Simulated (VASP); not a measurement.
# H15C4N in VASP: further runs

Runs on H15C4N. Level: PBE+D3(BJ). Tasks: single point.

All numbers are computed with VASP 6.6.1; they aren't measurements. Logs are shortened: lines on timing, memory, paths and dates and some standing lists are left out, and cuts for length are marked.

**1. The cell of the first run**

The cell holds a disordered packing, 40 atoms: a = 7.640 Å, b = 7.640 Å, c = 7.640 Å, α = 90.00°, β = 90.00°, γ = 90.00°.

**2. Single point, PBE+D3(BJ)**

Input file INCAR:

```
SYSTEM = H15C4N
PREC = Accurate
ENCUT = 520
EDIFF = 1E-6
ISMEAR = -1
SIGMA = 0.02
LREAL = Auto
LASPH = .True.
NELM = 120
ALGO = Normal
ISIF = 2
LWAVE = .False.
LCHARG = .False.
GGA = PE
IVDW = 12
NBANDS = 62
GGA_COMPAT = .False.
```

Input file KPOINTS:

```
Automatic mesh
0
Gamma
  1 1 1
  0 0 0
```

Input file POSCAR:

```
H15C4N
1.0
    7.6403210000      0.0000000000      0.0000000000
    0.0000000000      7.6403210000      0.0000000000
    0.0000000000      0.0000000000      7.6403210000
N H C
2 30 8
Direct
    0.7261082355      0.2728812049      0.7276919386
    0.6437949400      0.8412735538      0.6201571897
    0.6834791365      0.3922479173      0.7644574096
    0.6112832170      0.2063656750      0.7197210693
    0.7927153846      0.2200169338      0.8229366279
    0.7730696132      0.8591000300      0.6101968752
    0.6187043712      0.7435027926      0.5379878673
    0.5870957516      0.9447770585      0.5568090660
    0.1636842222      0.3031417135      0.6943425545
    0.2707216097      0.1093802211      0.5847398296
    0.3378784740      0.3235466154      0.5448593063
    0.1206232042      0.2130800525      0.2913228384
   -0.0285590095      0.1717074453      0.4707262954
    0.0341216030      0.3969859382      0.4103230741
    0.8282767177      0.8312608855      0.2624366175
    0.8293237941      0.8849759061      0.0535317822
    0.6748931099      0.7185300199      0.1311070569
    0.9734145987      0.5853288101     -0.0122115288
    1.0674551501      0.6579566487      0.1987874593
    0.8811279003      0.5109994724      0.1784610882
    0.4426253818      0.5222555440      0.2672400806
    0.4333849324      0.3072514885      0.3027490599
    0.6205236665      0.3802458038      0.1967718372
    0.4280448426      0.2508140692     -0.0584923068
    0.2407621355      0.3654427608      0.0373544515
    0.4328483057      0.4796133566     -0.0538197283
    0.1348110897      0.6342665446      0.7347989698
    0.2310766786      0.5938232176      0.5349775225
    0.3342529718      0.7443273653      0.6880077421
    0.1868376996      0.9177493982      0.4579519630
   -0.0100388452      0.8011967036      0.4596011084
    0.0579949455      0.9316624262      0.6471586730
    0.2184070538      0.2479084321      0.5702247327
    0.0828368337      0.2536019102      0.4295892803
    0.8074529853      0.7719440060      0.1352560972
    0.9447508815      0.6279055553      0.1228482416
    0.4782390688      0.3972215304      0.1987743709
    0.3860832549      0.3662149797      0.0219886049
    0.2084990932      0.6966853880      0.6271202480
    0.1024956936      0.8436818296      0.5409458582
```

Potentials or basis: VASP PAW PBE potentials, release 64 (N, H, C).

On the command line:

```bash
$ cat potpaw_PBE.64/N/POTCAR potpaw_PBE.64/H/POTCAR potpaw_PBE.64/C/POTCAR > POTCAR
$ mpirun -np 1 vasp_gam > vasp.out
```

OUTCAR:

```text
SYSTEM = H15C4N
   PREC = Accurate
   ENCUT = 520
   EDIFF = 1E-6
   ISMEAR = -1
   LREAL = Auto
   LASPH = .True.
   NELM = 120
   ISIF = 2
   GGA = PE
   IVDW = 12
 IVDW          = 12

 ion  position               nearest neighbor table
   1  0.726  0.273  0.728-   5 0.98   3 1.01   4 1.02
   2  0.644  0.841  0.620-   7 0.99   6 1.00   8 1.02
   3  0.683  0.392  0.764-   1 1.01
   4  0.611  0.206  0.720-   1 1.02
   5  0.793  0.220  0.823-   1 0.98
   6  0.773  0.859  0.610-   2 1.00
   7  0.619  0.744  0.538-   2 0.99
   8  0.587  0.945  0.557-   2 1.02
[... 22 lines left out ...]
  31  0.990  0.801  0.460-  40 1.11
  32  0.058  0.932  0.647-  40 1.11
  33  0.218  0.248  0.570-  11 1.10   9 1.12  10 1.14  34 1.49
  34  0.083  0.254  0.430-  13 1.10  12 1.14  14 1.17  33 1.49
  35  0.807  0.772  0.135-  16 1.08  15 1.08  17 1.09  36 1.52
  36  0.945  0.628  0.123-  20 1.10  18 1.10  19 1.13  35 1.52
  37  0.478  0.397  0.199-  23 1.09  22 1.11  21 1.12  38 1.54
  38  0.386  0.366  0.022-  26 1.10  25 1.12  24 1.12  37 1.54
  39  0.208  0.697  0.627-  28 1.07  27 1.11  29 1.13  40 1.53
  40  0.102  0.844  0.541-  30 1.07  32 1.11  31 1.11  39 1.53

  LATTYP: Found a simple cubic cell.
 ALAT       =     7.6403210000

  Lattice vectors:

 A1 = (   7.6403210000,   0.0000000000,   0.0000000000)
 A2 = (   0.0000000000,   7.6403210000,   0.0000000000)
 A3 = (   0.0000000000,   0.0000000000,   7.6403210000)

Analysis of symmetry for initial positions (statically):
=====================================================================
 Subroutine PRICEL returns:
 Original cell was already a primitive cell.

 Routine SETGRP: Setting up the symmetry group for a
 simple cubic supercell.

 Subroutine GETGRP returns: Found  1 space group operations
 (whereof  1 operations were pure point group operations)
 out of a pool of 48 trial point group operations.

The static configuration has the point symmetry C_1 .

Analysis of symmetry for dynamics (positions and initial velocities):
=====================================================================
 Subroutine PRICEL returns:
 Original cell was already a primitive cell.

 Routine SETGRP: Setting up the symmetry group for a
 simple cubic supercell.

 Subroutine GETGRP returns: Found  1 space group operations
 (whereof  1 operations were pure point group operations)
 out of a pool of 48 trial point group operations.

The dynamic configuration has the point symmetry C_1 .
[... 154 lines left out ...]
   NSW    =      0    number of steps for IOM
   IBRION =     -1    ionic relax: 0-MD 1-quasi-New 2-CG
   NFREE  =      0    steps in history (QN), initial steepest desc. (CG)
   ISIF   =      2    stress and relaxation
   ISYM   =      2    0-nonsym 1-usesym 2-fastsym
   POTIM  = 0.5000    time-step for ionic-motion
   TEBEG  =    0.0;   TEEND  =   0.0 temperature during run
   PSTRESS=    0.0 pullay stress
   NELECT =      72.0000    total number of electrons
   NUPDOWN=      -1.0000    fix difference up-down
   EMIN   =  10.00;   EMAX   =-10.00  energy-range for DOS
   EFERMI =   0.00;   METHOD = LEGACY
   ISMEAR =    -1;   SIGMA  =   0.02  broadening in eV -4-tet -1-fermi 0-gaus
   EFERMI_NEDOS =   21; number of points for ismear=-14 and -15
   IALGO  =     38    algorithm
   IMIX   =      4    mixing-type and parameters
     AMIX     =   0.40;   BMIX     =  1.00
     AMIX_MAG =   1.60;   BMIX_MAG =  1.00
  volume/ion in A,a.u.               =      11.15        75.24
  Fermi-wavevector in a.u.,A,eV,Ry     =   0.891403  1.684507 10.811178  0.794599
  Thomas-Fermi vector in A             =   2.013219
   LORBIT       =      0    0 simple, 1 ext, 2 COOP (PROOUT), +10 PAW based schemes
   GGA     = PE    functional components
   LHFCALC =     F    Hartree Fock is set to
   AEXX    =    0.0000 exact exchange contribution
   IVDW    =    12    specifies the selected vdW correction
   LEPSILON=     F    determine dielectric tensor
   LRPA    =     F    only Hartree local field effects (RPA)
 non-spin polarized calculation
  energy-cutoff  :      520.00
  volume of cell :      446.00
 maximum number of plane-waves:      5991
 NGX is ok and might be reduce to    60

 number of electron      71.9999998 magnetization

 Free energy of the ion-electron system (eV)
  ---------------------------------------------------
  ext. energy  EPLUGINS =         0.00000000
  ---------------------------------------------------
  free energy    TOTEN  =      -200.01373099 eV

  energy without entropy =     -200.01373099  energy(sigma->0) =     -200.01373099

 E-fermi :  -3.0920     XC(G=0):  -6.0243

 val. band max:       -3.5839580325   @ k =   0.0000   0.0000   0.0000
 cond. band min:       1.1196377079   @ k =   0.0000   0.0000   0.0000
 fundamental gap:      4.7035957404
 Fermi energy:        -3.0919658822

 k-point     1 :       0.0000    0.0000    0.0000
  band No.  band energies     occupation
      1     -18.8740      2.00000
      2     -18.7775      2.00000
      3     -16.2405      2.00000
      4     -16.0465      2.00000
      5     -15.9013      2.00000
      6     -15.7353      2.00000
[... 40 lines left out ...]
     47       4.2570      0.00000
     48       4.7891      0.00000
 [bands above 48 left out]

------------------------ aborting loop because EDIFF is reached ----------------------------------------

 Edisp (eV)   -1.33607

 E8    (eV) :    -0.2879

  FORCE on cell =-STRESS in cart. coord.  units (eV):
  Direction    XX          YY          ZZ          XY          YZ          ZX
  --------------------------------------------------------------------------------------
  -------------------------------------------------------------------------------------
  Total      -0.61195     1.46885     0.26043     0.25854    -2.80002    -0.67147
  in kB      -2.19833     5.27660     0.93556     0.92878   -10.05860    -2.41214
  external pressure =        1.34 kB  Pullay stress =        0.00 kB

 VOLUME and BASIS-vectors are now :
 -----------------------------------------------------------------------------
  energy-cutoff  :      520.00
  volume of cell :      446.00
      direct lattice vectors                 reciprocal lattice vectors
     7.640321000  0.000000000  0.000000000     0.130884553  0.000000000  0.000000000
     0.000000000  7.640321000  0.000000000     0.000000000  0.130884553  0.000000000
     0.000000000  0.000000000  7.640321000     0.000000000  0.000000000  0.130884553

 POSITION                                       TOTAL-FORCE (eV/Angst)
 -----------------------------------------------------------------------------------
      5.54770      2.08490      5.55980        -1.251702      0.563769     -1.876109
      4.91880      6.42760      4.73820        -0.871072      0.709837      0.392985
      5.22200      2.99690      5.84070         0.268366      0.665528      0.292245
      4.67040      1.57670      5.49890        -0.061514     -0.464327     -0.098373
      6.05660      1.68100      6.28750         1.096222     -0.757330      1.694196
      5.90650      6.56380      4.66210         0.975055      0.302228      0.041257
[... 32 lines left out ...]
      1.59300      5.32290      4.79140        -0.281546      0.507356      0.857224
      0.78310      6.44600      4.13300        -0.197691     -0.575849      1.130245
 -----------------------------------------------------------------------------------
    total drift:                                0.001292      0.002256      0.002490

  FREE ENERGIE OF THE ION-ELECTRON SYSTEM (eV)
  ---------------------------------------------------
  free  energy   TOTEN  =      -201.3498027790 eV

  energy  without entropy=     -201.3498027790  energy(sigma->0) =     -201.34980278
```

Run time: 1.7 min. Hardware: 1 thread of Intel Xeon 8481C, shared host; peak memory 0.49 GiB.

Results:

```yaml
Free_energy: -201.3498 eV
Pressure: 0.1 GPa
Largest_force: 2.452 eV/Å
Band_gap_on_the_k_mesh: 4.70 eV
Dispersion_energy_per_atom: -0.033 eV
```

Forces in eV/Å, atoms in the order of the input:
```
N   -1.252  0.564 -1.876
N   -0.871  0.710  0.393
H    0.268  0.666  0.292
H   -0.062 -0.464 -0.098
H    1.096 -0.757  1.694
H    0.975  0.302  0.041
H   -0.286 -1.245 -0.628
H    0.112  0.207  0.175
H    0.260 -0.627 -0.371
H   -0.555  1.061  0.414
H   -0.140  0.279 -0.190
H    0.125  0.049  1.170
H   -0.084  0.344 -0.230
H    0.300 -1.630  0.365
H   -0.430  0.089  0.725
H   -0.160  0.166 -0.984
H   -0.138  0.264 -0.331
H    0.257  0.355  0.068
H   -0.650 -0.231 -0.671
H    0.433 -0.064  0.313
H    0.299 -0.130 -0.950
H    0.099 -0.395 -0.407
H    0.097  0.247 -0.245
H   -0.174  0.280  0.937
H    0.678  0.156 -0.237
H   -0.693  0.034 -0.469
H   -0.014  0.116 -0.082
H    0.526 -0.648 -0.640
H   -0.625 -0.208 -0.561
H    0.448  0.545 -0.717
H    0.268 -0.144  0.425
H   -0.134  0.014 -0.404
C    1.209 -0.737  0.665
C   -1.037  1.562 -1.581
C    0.695  0.069  0.760
C   -0.059 -0.570 -0.091
C   -0.696 -0.736  1.292
C    0.392  0.575  0.044
C   -0.282  0.507  0.857
C   -0.198 -0.576  1.130
```

Caveat: the k points lie up to 0.82 Å⁻¹ apart; the atoms stand as in a frame of molecular dynamics.

(Part 1 of 2 ends here.)
